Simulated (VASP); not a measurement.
# Tc (P6_3/mmc) in VASP: further runs, part 2 of 2

VASP 6.6.1. The steps go on from the part before.

## (3) Single point, PBE (14.01 Å³/atom)

This run uses another cell than the first one, of 14.01 Å³/atom.

The input, INCAR:

```
PREC = Accurate
ENCUT = 520
EDIFF = 1E-6
ISMEAR = -1
SIGMA = 0.08
LREAL = F
LASPH = T
NELM = 80
ALGO = Normal
ISIF = 2
LWAVE = F
LCHARG = F
GGA = PE
NBANDS = 20
```

The input, KPOINTS:

```
Automatic mesh
0
Gamma
  17 17 9
```

The input, POSCAR:

```
Tc
1.0
    2.7216103534      0.0000000000      0.0000000000
   -1.3608051767      2.3569837053      0.0000000000
    0.0000000000      0.0000000000      4.3684823321
Tc
2
Direct
    0.3333333333      0.6666666667      0.2500000000
    0.6666666667      0.3333333333      0.7500000000
```

Potentials or basis: VASP PAW PBE potentials, release 64 (Tc_pv).

Launch:

```console
$ cat potpaw_PBE.64/Tc_pv/POTCAR > POTCAR
$ mpirun -np 1 vasp_std > vasp.out
```

OUTCAR:

```text
PREC = Accurate
   ENCUT = 520
   EDIFF = 1E-6
   ISMEAR = -1
   LREAL = F
   LASPH = T
   NELM = 80
   ISIF = 2
   GGA = PE

 ion  position               nearest neighbor table
   1  0.333  0.667  0.250-   2 2.69   2 2.69   2 2.69   2 2.69   2 2.69   2 2.69
   2  0.667  0.333  0.750-   1 2.69   1 2.69   1 2.69   1 2.69   1 2.69   1 2.69

  LATTYP: Found a hexagonal cell.
 ALAT       =     2.7216103534
 C/A-ratio  =     1.6051093892

  Lattice vectors:

 A1 = (   2.7216103534,   0.0000000000,   0.0000000000)
 A2 = (  -1.3608051767,   2.3569837053,   0.0000000000)
 A3 = (   0.0000000000,   0.0000000000,   4.3684823321)

Analysis of symmetry for initial positions (statically):
=====================================================================
 Subroutine PRICEL returns:
 Original cell was already a primitive cell.

 Routine SETGRP: Setting up the symmetry group for a
 hexagonal supercell.

 Subroutine GETGRP returns: Found 24 space group operations
 (whereof 12 operations were pure point group operations)
 out of a pool of 24 trial point group operations.

The static configuration has the point symmetry D_3d.
 The point group associated with its full space group is D_6h.

Analysis of symmetry for dynamics (positions and initial velocities):
=====================================================================
 Subroutine PRICEL returns:
 Original cell was already a primitive cell.

 Routine SETGRP: Setting up the symmetry group for a
 hexagonal supercell.

 Subroutine GETGRP returns: Found 24 space group operations
 (whereof 12 operations were pure point group operations)
 out of a pool of 24 trial point group operations.

The dynamic configuration has the point symmetry D_3d.
 The point group associated with its full space group is D_6h.

 Subroutine INISYM returns: Found 24 space group operations
 (whereof 12 operations are pure point group operations),
 and found     1 'primitive' translations

----------------------------------------------------------------------------------------

                                     Primitive cell

  volume of cell :      28.0229

  direct lattice vectors                    reciprocal lattice vectors
     2.721610353  0.000000000  0.000000000     0.367429525  0.212135535  0.000000000
    -1.360805177  2.356983705  0.000000000     0.000000000  0.424271071  0.000000000
     0.000000000  0.000000000  4.368482332     0.000000000  0.000000000  0.228912452

  length of vectors
     2.721610353  2.721610353  4.368482332     0.424271071  0.424271071  0.228912452

  position of ions in fractional coordinates (direct lattice)
     0.333333333  0.666666667  0.250000000
     0.666666667  0.333333333  0.750000000

  ion indices of the primitive-cell ions
   primitive index   ion index
                 1           1
                 2           2

----------------------------------------------------------------------------------------

 KPOINTS: Automatic mesh

Automatic generation of k-mesh.
 Grid dimensions read from file:
 generate k-points for:   17   17    9

 Generating k-lattice:

  Cartesian coordinates                     Fractional coordinates (reciprocal lattice)
     0.021613501  0.012478561  0.000000000     0.058823529 -0.000000000  0.000000000
     0.000000000  0.024957122  0.000000000     0.000000000  0.058823529  0.000000000
     0.000000000  0.000000000  0.025434717     0.000000000  0.000000000  0.111111111

  Length of vectors
     0.024957122  0.024957122  0.025434717

  Shift w.r.t. Gamma in fractional coordinates (k-lattice)
     0.000000000  0.000000000  0.000000000

 Subroutine IBZKPT returns following result:
 ===========================================

 Found    165 irreducible k-points:

 Following reciprocal coordinates:
            Coordinates               Weight
  0.000000  0.000000  0.000000      1.000000
  0.058824  0.000000  0.000000      6.000000
  0.117647 -0.000000  0.000000      6.000000
  0.176471 -0.000000  0.000000      6.000000
  0.235294 -0.000000  0.000000      6.000000
  0.294118 -0.000000  0.000000      6.000000
[... 16 lines left out ...]
  0.411765  0.117647  0.000000     12.000000
  0.176471  0.176471  0.000000      6.000000
 [... further k-points ...]
   k-points           NKPTS =    165   k-points in BZ     NKDIM =    165   number of bands    NBANDS=     20
   number of dos      NEDOS =    301   number of ions     NIONS =      2
   total plane-waves  NPLWV =  12800
   dimension x,y,z NGX =    20 NGY =   20 NGZ =   32
   dimension x,y,z NGXF=    40 NGYF=   40 NGZF=   64
   ions per type =               2
   NGX,Y,Z   is equivalent  to a cutoff of  12.22, 12.22, 12.18 a.u.
   NGXF,Y,Z  is equivalent  to a cutoff of  24.43, 24.43, 24.36 a.u.
 SYSTEM =  unknown system
   PREC   = accura    normal or accurate (medium, high low for compatibility)
   ISTART =      0    job   : 0-new  1-cont  2-samecut
   ICHARG =      2    charge: 1-file 2-atom 10-const
   ISPIN  =      1    spin polarized calculation?
   LNONCOLLINEAR =      F non collinear calculations
   LSORBIT =      F    spin-orbit coupling
   LASPH  =      T    aspherical Exc in radial PAW
   ENCUT  =  520.0 eV  38.22 Ry    6.18 a.u.   5.06  5.06  8.12*2*pi/ulx,y,z
   NELM   =     80;   NELMIN=  2; NELMDL= -5     # of ELM steps
   EDIFF  = 0.1E-05   stopping-criterion for ELM
   LREAL  =      F    real-space projection
   EDIFFG = 0.1E-04   stopping-criterion for IOM
   NSW    =      0    number of steps for IOM
   IBRION =     -1    ionic relax: 0-MD 1-quasi-New 2-CG
   NFREE  =      0    steps in history (QN), initial steepest desc. (CG)
   ISIF   =      2    stress and relaxation
   ISYM   =      2    0-nonsym 1-usesym 2-fastsym
   POTIM  = 0.5000    time-step for ionic-motion
   TEBEG  =    0.0;   TEEND  =   0.0 temperature during run
   PSTRESS=    0.0 pullay stress
   NELECT =      26.0000    total number of electrons
   NUPDOWN=      -1.0000    fix difference up-down
   EMIN   =  10.00;   EMAX   =-10.00  energy-range for DOS
   EFERMI =   0.00;   METHOD = LEGACY
   ISMEAR =    -1;   SIGMA  =   0.08  broadening in eV -4-tet -1-fermi 0-gaus
   EFERMI_NEDOS =   21; number of points for ismear=-14 and -15
   IALGO  =     38    algorithm
   IMIX   =      4    mixing-type and parameters
     AMIX     =   0.40;   BMIX     =  1.00
     AMIX_MAG =   1.60;   BMIX_MAG =  1.00
  volume/ion in A,a.u.               =      14.01        94.55
  Fermi-wavevector in a.u.,A,eV,Ry     =   1.596718  3.017360 34.688171  2.549509
  Thomas-Fermi vector in A             =   2.694437
   LORBIT       =      0    0 simple, 1 ext, 2 COOP (PROOUT), +10 PAW based schemes
   GGA     = PE    functional components
   LHFCALC =     F    Hartree Fock is set to
   AEXX    =    0.0000 exact exchange contribution
   IVDW    =     0    specifies the selected vdW correction
   LEPSILON=     F    determine dielectric tensor
   LRPA    =     F    only Hartree local field effects (RPA)
 non-spin polarized calculation
  energy-cutoff  :      520.00
  volume of cell :       28.02
 maximum number of plane-waves:       772
   NGX = 11   NGY = 11   NGZ = 17

 number of electron      26.0000002 magnetization

 Free energy of the ion-electron system (eV)
  ---------------------------------------------------
  ext. energy  EPLUGINS =         0.00000000
  ---------------------------------------------------
  free energy    TOTEN  =       -20.69903724 eV

  energy without entropy =      -20.65808994  energy(sigma->0) =      -20.67856359

 E-fermi :  13.0045     XC(G=0): -13.9224

 val. band max:       12.9987988585   @ k =   0.1176   0.0588   0.1111
 cond. band min:      13.0087740162   @ k =   0.3529   0.1176   0.2222
 fundamental gap:      0.0099751577
 Fermi energy:        13.0044640419

 k-point     1 :       0.0000    0.0000    0.0000
  band No.  band energies     occupation
      1     -26.4952      2.00000
      2     -25.3097      2.00000
      3     -25.3097      2.00000
      4     -25.1122      2.00000
      5     -25.1122      2.00000
      6     -25.0739      2.00000
[... 12 lines left out ...]
     19      24.3528      0.00000
     20      27.3402      0.00000
[... 507 lines left out ...]
 k-point    24 :       0.1765    0.1765    0.0000
  band No.  band energies     occupation
      1     -26.1432      2.00000
      2     -25.8697      2.00000
      3     -25.8598      2.00000
      4     -25.4983      2.00000
      5     -25.3076      2.00000
      6     -25.2479      2.00000
[... 12 lines left out ...]
     19      23.8834      0.00000
     20      27.3731      0.00000

 [... further k-points ...]

------------------------ aborting loop because EDIFF is reached ----------------------------------------

  FORCE on cell =-STRESS in cart. coord.  units (eV):
  Direction    XX          YY          ZZ          XY          YZ          ZX
  --------------------------------------------------------------------------------------
  -------------------------------------------------------------------------------------
  Total        1.6528512      1.6528512      1.4463360      0.0000000      0.0000000      0.0000000
  in kB       94.4998729     94.4998729     82.6926048      0.0000000      0.0000000      0.0000000
  external PRESSURE =      90.5641169 kB  Pullay stress =       0.0000000 kB

 VOLUME and BASIS-vectors are now :
 -----------------------------------------------------------------------------
  energy-cutoff  :      520.00
  volume of cell :       28.02
      direct lattice vectors                 reciprocal lattice vectors
     2.721610353  0.000000000  0.000000000     0.367429525  0.212135535  0.000000000
    -1.360805177  2.356983705  0.000000000     0.000000000  0.424271071  0.000000000
     0.000000000  0.000000000  4.368482332     0.000000000  0.000000000  0.228912452

 POSITION                                       TOTAL-FORCE (eV/Angst)
 -----------------------------------------------------------------------------------
     -0.00000      1.57132      1.09212         0.000000     -0.000000      0.000000
      1.36081      0.78566      3.27636        -0.000000      0.000000      0.000000
 -----------------------------------------------------------------------------------
    total drift:                               -0.000000      0.000000     -0.000000

  FREE ENERGIE OF THE ION-ELECTRON SYSTEM (eV)
  ---------------------------------------------------
  free  energy   TOTEN  =       -20.6990372393 eV

  energy  without entropy=      -20.6580899378  energy(sigma->0) =      -20.67856359
```

OSZICAR:

```text
N       E                     dE             d eps       ncg     rms          rms(c)
DAV:   1     0.315387883656E+03    0.31539E+03   -0.16533E+04  6632   0.137E+03
DAV:   2    -0.143737574046E+02   -0.32976E+03   -0.32247E+03  6964   0.413E+02
DAV:   3    -0.220774136585E+02   -0.77037E+01   -0.76605E+01  7556   0.740E+01
DAV:   4    -0.221237016438E+02   -0.46288E-01   -0.46283E-01  7284   0.630E+00
DAV:   5    -0.221241354028E+02   -0.43376E-03   -0.43376E-03  7548   0.597E-01    0.245E+01
DAV:   6    -0.208651799838E+02    0.12590E+01   -0.23151E+00  7244   0.147E+01    0.786E+00
DAV:   7    -0.207087064088E+02    0.15647E+00   -0.41453E-01  7504   0.590E+00    0.953E-01
DAV:   8    -0.206989344256E+02    0.97720E-02   -0.92021E-03  6780   0.912E-01    0.102E-01
DAV:   9    -0.206990424519E+02   -0.10803E-03   -0.13971E-04  7736   0.107E-01    0.171E-02
DAV:  10    -0.206990368987E+02    0.55532E-05   -0.62730E-06  7212   0.226E-02    0.617E-03
DAV:  11    -0.206990372393E+02   -0.34065E-06   -0.29386E-07  4432   0.510E-03
   1 F= -.20699037E+02 E0= -.20678564E+02  d E =-.409473E-01
```

Run time: 22 s. Hardware: 1 thread of Intel Xeon 6975P-C (Granite Rapids), shared host; peak memory 0.19 GiB.

What came out:

| Item | Value |
| --- | --- |
| Free energy | -20.6990 eV |
| Pressure | 9.1 GPa |
| Band gap on the k mesh | zero (bands 13 and 14 overlap by 3.13 eV) |

Stress tensor (GPa, compression positive):
```
9.45 0.00 0.00
0.00 9.45 0.00
0.00 0.00 8.27
```

Caveat: the cell stands under pressure.

## (4) Single point, PBE (14.58 Å³/atom)

This run uses another cell than the first one, of 14.58 Å³/atom.

The input, INCAR:

```
SYSTEM = Tc
PREC     = Accurate       ! precision mode
ENCUT    = 520            ! plane-wave cutoff, eV
EDIFF    = 1E-6           ! SCF threshold, eV
ISMEAR   = -1             ! smearing method
SIGMA    = 0.08           ! smearing width, eV
LREAL    = .False.        ! projectors in reciprocal space
LASPH    = .True.         ! aspherical terms in the spheres
NELM     = 80             ! most SCF steps
ALGO     = Normal         ! electronic algorithm
ISIF     = 2              ! what is computed and relaxed
LWAVE    = .False.        ! write WAVECAR
LCHARG   = .False.        ! write CHGCAR
GGA      = PE             ! functional
NBANDS   = 20             ! bands
```

The input, KPOINTS:

```
regular mesh
0
Gamma
  17 17 9
  0 0 0
```

The input, POSCAR:

```
Tc
1.0
    2.7581463957      0.0000000000      0.0000000000
   -1.3790731979      2.3886248461      0.0000000000
    0.0000000000      0.0000000000      4.4271266766
Tc
2
Direct
    0.3333333333      0.6666666667      0.2500000000
    0.6666666667      0.3333333333      0.7500000000
```

Launch:

```console
$ cat potpaw_PBE.64/Tc_pv/POTCAR > POTCAR
$ mpirun -np 1 vasp_std > vasp.out
```

It took 23 s on 1 thread of Intel Xeon 6975P-C (Granite Rapids), shared host; peak memory 0.21 GiB.

The run converged. Its results:

```
Free energy            : -20.7189 eV
Pressure               : -3.4 GPa
Band gap on the k mesh : zero (bands 13 and 14 overlap by 2.95 eV)
```

Stress tensor (GPa, compression positive):
```
-3.02  0.00  0.00
 0.00 -3.02  0.00
 0.00  0.00 -4.27
```

Levels at points of the mesh, in eV from the Fermi level:
```
           k point  band 10  band 11  band 12  band 13  band 14  band 15  band 16  band 17
(0.00, 0.00, 0.00)    -1.49    -1.44    -0.80    -0.80    -0.11    -0.11     1.62     2.47
```

Caveat: the cell stands under tension.

## (5) Single point, PBE (15.16 Å³/atom)

This run uses another cell than the first one, of 15.16 Å³/atom.

The input, INCAR:

```
SYSTEM = Tc
  PREC = Accurate
  ENCUT = 520
  EDIFF = 1E-6
  ISMEAR = -1
  SIGMA = 0.08
  LREAL = .FALSE.
  LASPH = .TRUE.
  NELM = 60
  ALGO = Normal
  ISIF = 2
  LWAVE = .FALSE.
  LCHARG = .FALSE.
  GGA = PE
  NBANDS = 20
```

The input, KPOINTS:

```
Automatic mesh
0
G
  17 17 9
  0 0 0
```

The input, POSCAR:

```
Tc
1.0
    2.7937393072      0.0000000000      0.0000000000
   -1.3968696536      2.4194492116      0.0000000000
    0.0000000000      0.0000000000      4.4842571930
Tc
2
Direct
    0.3333333333      0.6666666667      0.2500000000
    0.6666666667      0.3333333333      0.7500000000
```

Potentials or basis: VASP PAW PBE potentials, release 64 (Tc_pv).

Launch:

```console
$ cat potpaw_PBE.64/Tc_pv/POTCAR > POTCAR
$ mpirun -np 1 vasp_std > vasp.out
```

OUTCAR:

```text
SYSTEM = Tc
   PREC = Accurate
   ENCUT = 520
   EDIFF = 1E-6
   ISMEAR = -1
   LREAL = .FALSE.
   LASPH = .TRUE.
   NELM = 60
   ISIF = 2
   GGA = PE

 ion  position               nearest neighbor table
   1  0.333  0.667  0.250-   2 2.76   2 2.76   2 2.76   2 2.76   2 2.76   2 2.76
   2  0.667  0.333  0.750-   1 2.76   1 2.76   1 2.76   1 2.76   1 2.76   1 2.76

  LATTYP: Found a hexagonal cell.
 ALAT       =     2.7937393072
 C/A-ratio  =     1.6051093892

  Lattice vectors:

 A1 = (   2.7937393072,   0.0000000000,   0.0000000000)
 A2 = (  -1.3968696536,   2.4194492116,   0.0000000000)
 A3 = (   0.0000000000,   0.0000000000,   4.4842571930)

Analysis of symmetry for initial positions (statically):
=====================================================================
 Subroutine PRICEL returns:
 Original cell was already a primitive cell.

 Routine SETGRP: Setting up the symmetry group for a
 hexagonal supercell.

 Subroutine GETGRP returns: Found 24 space group operations
 (whereof 12 operations were pure point group operations)
 out of a pool of 24 trial point group operations.

The static configuration has the point symmetry D_3d.
[... 160 lines left out ...]

  energy without entropy =      -20.61342791  energy(sigma->0) =      -20.63606967

 E-fermi :  11.6846     XC(G=0): -13.4622

 val. band max:       11.6815966880   @ k =   0.2353   0.2353   0.4444
 cond. band min:      11.6877919291   @ k =   0.2353   0.0000   0.3333
 fundamental gap:      0.0061952411
 Fermi energy:        11.6845619936

 k-point     1 :       0.0000    0.0000    0.0000
  band No.  band energies     occupation
      1     -27.6212      2.00000
      2     -26.7087      2.00000
      3     -26.7087      2.00000
      4     -26.5533      2.00000
      5     -26.5533      2.00000
      6     -26.5201      2.00000
[... 541 lines left out ...]
     19      21.6548      0.00000
     20      25.0630      0.00000

 [... further k-points ...]

------------------------ aborting loop because EDIFF is reached ----------------------------------------

  FORCE on cell =-STRESS in cart. coord.  units (eV):
  Direction    XX          YY          ZZ          XY          YZ          ZX
  --------------------------------------------------------------------------------------
  -------------------------------------------------------------------------------------
  Total       -2.4625131     -2.4625131     -2.7149443      0.0000000      0.0000000      0.0000000
  in kB     -130.1655993   -130.1655993   -143.5088226      0.0000000      0.0000000      0.0000000
  external PRESSURE =    -134.6133404 kB  Pullay stress =       0.0000000 kB

 VOLUME and BASIS-vectors are now :
 -----------------------------------------------------------------------------
  energy-cutoff  :      520.00
  volume of cell :       30.31
      direct lattice vectors                 reciprocal lattice vectors
     2.793739307  0.000000000  0.000000000     0.357943204  0.206658605  0.000000000
    -1.396869654  2.419449212  0.000000000     0.000000000  0.413317211  0.000000000
     0.000000000  0.000000000  4.484257193     0.000000000  0.000000000  0.223002374

 POSITION                                       TOTAL-FORCE (eV/Angst)
 -----------------------------------------------------------------------------------
     -0.00000      1.61297      1.12106        -0.000000      0.000000      0.000000
      1.39687      0.80648      3.36319         0.000000     -0.000000      0.000000
 -----------------------------------------------------------------------------------
    total drift:                                0.000000     -0.000000      0.000000

  FREE ENERGIE OF THE ION-ELECTRON SYSTEM (eV)
  ---------------------------------------------------
  free  energy   TOTEN  =       -20.6587114298 eV

  energy  without entropy=      -20.6134279092  energy(sigma->0) =      -20.63606967
```

OSZICAR:

```text
N       E                     dE             d eps       ncg     rms          rms(c)
DAV:   1     0.313979261381E+03    0.31398E+03   -0.16325E+04  6608   0.136E+03
DAV:   2    -0.143794093917E+02   -0.32836E+03   -0.32134E+03  7032   0.406E+02
DAV:   3    -0.221403984282E+02   -0.77610E+01   -0.77095E+01  7524   0.734E+01
DAV:   4    -0.221876981738E+02   -0.47300E-01   -0.47295E-01  7260   0.637E+00
DAV:   5    -0.221881547817E+02   -0.45661E-03   -0.45660E-03  7524   0.609E-01    0.215E+01
DAV:   6    -0.208023265045E+02    0.13858E+01   -0.28204E+00  7188   0.157E+01    0.588E+00
DAV:   7    -0.206675043256E+02    0.13482E+00   -0.36691E-01  7472   0.531E+00    0.800E-01
DAV:   8    -0.206586515704E+02    0.88528E-02   -0.66100E-03  6748   0.768E-01    0.150E-01
DAV:   9    -0.206587105095E+02   -0.58939E-04   -0.24002E-04  7632   0.146E-01    0.184E-02
DAV:  10    -0.206587116441E+02   -0.11346E-05   -0.11851E-05  7316   0.274E-02    0.982E-03
DAV:  11    -0.206587114298E+02    0.21424E-06   -0.14806E-06  4452   0.114E-02
   1 F= -.20658711E+02 E0= -.20636070E+02  d E =-.452835E-01
```

Wall time 26 s (1 thread of Intel Xeon 6975P-C (Granite Rapids), shared host); peak memory 0.2 GiB.

What came out:

| Item | Value |
| --- | --- |
| Free energy | -20.6587 eV |
| Pressure | -13.5 GPa |
| Band gap on the k mesh | zero (bands 13 and 14 overlap by 2.79 eV) |

Stress tensor (GPa, compression positive):
```
-13.02   0.00   0.00
  0.00 -13.02   0.00
  0.00   0.00 -14.35
```

Levels at points of the mesh, in eV from the Fermi level:
| k point | band 10 | band 11 | band 12 | band 13 | band 14 | band 15 | band 16 | band 17 |
| --- | --- | --- | --- | --- | --- | --- | --- | --- |
| (0.00, 0.00, 0.00) | -1.40 | -1.35 | -0.75 | -0.75 | -0.09 | -0.09 | 1.53 | 2.34 |

Caveat: the cell stands under tension.

## (6) Summary

```tsv
cell	gap on the mesh (eV)	pressure (GPa)
a = 2.685, b = 2.685, c = 4.309 Å, angles 90.0, 90.0, 120.0°, 2 atoms	none	24.4
a = 2.722, b = 2.722, c = 4.368 Å, angles 90.0, 90.0, 120.0°, 2 atoms	none	9.1
a = 2.758, b = 2.758, c = 4.427 Å, angles 90.0, 90.0, 120.0°, 2 atoms	none	-3.4
a = 2.794, b = 2.794, c = 4.484 Å, angles 90.0, 90.0, 120.0°, 2 atoms	none	-13.5
```

Alike in all rows: task single point; level PBE; potentials or basis VASP PAW PBE potentials, release 64 (Tc_pv); no spin polarisation; k mesh 17 × 17 × 9; cutoff (eV) 520; smearing fermi-dirac 0.08 eV.

Caveats: the cell stands under pressure (at least some runs); the cell stands under tension (at least some runs).

Absolute energies hang on the potentials; compare differences alone.

The gap in the log of VASP goes by the Fermi energy; the results here count the filled bands.